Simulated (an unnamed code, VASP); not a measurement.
## Two plane-wave programs on Os2C

```xyz
3
Lattice="4.1613 0.0000 0.0000 -2.0806 3.6038 0.0000 0.0000 0.0000 2.6620" Properties=species:S:1:pos:R:3 pbc="T T T"
Os    0.0000    2.4025    1.3310
Os    2.0806    1.2013    1.3310
C     0.0000    0.0000    0.0000
```

Alike in both runs: functional r2SCAN; k mesh 12 × 12 × 18; occupations gaussian, width 0.1 eV; no spin polarisation.

The unnamed code relaxed the structure, and its values are those at the end. VASP's run is a single point on that final structure, the one shown.

|  | VASP | unnamed code |
| --- | --- | --- |
| version | VASP 6.6.1 | unnamed code |
| potentials or method | VASP PAW PBE potentials, release 64 (Os, C) | scalar-relativistic, plane waves, PAW |
| plane-wave cutoff (eV) | 520 | 500 |
| valence electrons in the cell | 20 | 36 |

|  | VASP | unnamed code | unnamed code less VASP |
| --- | --- | --- | --- |
| gap on the k mesh at the Fermi level (eV) | none | none | - |
| pressure (GPa) | 0.3 | 0.0 | -0.31 |

VASP's potentials were made for PBE, not for r2SCAN. A gap of «none» marks a metal or a gap that the smearing closes. VASP's potentials hold 20 valence electrons a cell and the unnamed code's 36, so a difference there can come from the potentials and not from the codes.

Neither program's run includes spin-orbit coupling.

Cost of the runs:

|  | unnamed code | VASP |
| --- | --- | --- |
| wall time | 57 s | not given |
| run on | 1 thread | 1 core |
| processor | Intel Xeon 6975P-C (Granite Rapids) | AMD EPYC 9R45 (Zen 5) |
| launch command | `dft run input.yaml --threads 1 --pin off --max-ram 2560MiB --backend cpu --events-out ev --progress --plain --runs-dir out` | `mpirun -np 1 vasp_std > vasp.out` |

Each run was timed once on a shared host, so it is rough. The unnamed code's time covers its whole relaxation, of 7 steps. The unnamed code was a development build.
